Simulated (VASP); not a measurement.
Here is a VASP 6.6.1 calculation.

INCAR

```
PREC = Accurate
ENCUT = 520
EDIFF = 1E-8
ISMEAR = 0
SIGMA = 0.01
LREAL = F
LASPH = T
NELM = 60
ALGO = Normal
ISIF = 2
LWAVE = F
LCHARG = F
GGA = PE
IBRION = 8
NSW = 1
LEPSILON = T
```

Contents of KPOINTS:

```
regular mesh
0
Gamma
  9 9 5
```

The input POSCAR:

```
AlN
1.0
    3.1297569663      0.0000000289      0.0000000000
   -1.5648785082      2.7104490260      0.0000000000
    0.0000000000      0.0000000000      5.0174032534
Al N
2 2
Direct
    0.6666666667      0.3333333333      0.4992353735
    0.3333333333      0.6666666667      0.9992353735
    0.6666666667      0.3333333333      0.8807646265
    0.3333333333      0.6666666667      0.3807646265
```

Potentials or basis: VASP PAW PBE potentials, release 64 (Al, N).

Command:

```bash
$ cat potpaw_PBE.64/Al/POTCAR potpaw_PBE.64/N/POTCAR > POTCAR
$ mpirun -np 1 vasp_std > vasp.out
```

Predict the electronic dielectric tensor (diagonal).

4.47, 4.47, 4.69.

What does it give for the Born charges (mean of the diagonal)?

Al +2.57; N -2.57 e.

Predict the highest phonon frequency at Γ, LO-TO splitting left out.

706 cm⁻¹.

Born effective charge tensors (e):
atom 1, Al
```
2.52 0.00 0.00
0.00 2.52 0.00
0.00 0.00 2.68
```
atom 2, Al
```
2.52 0.00 0.00
0.00 2.52 0.00
0.00 0.00 2.68
```
atom 3, N
```
-2.52  0.00  0.00
 0.00 -2.52  0.00
 0.00  0.00 -2.68
```
atom 4, N
```
-2.52  0.00  0.00
 0.00 -2.52  0.00
 0.00  0.00 -2.68
```

Time and hardware: the PBE phonon run behind this took 13 min of wall time on one MPI rank of AMD EPYC 7R43 (Zen 3). The host was shared, so the time is rough.
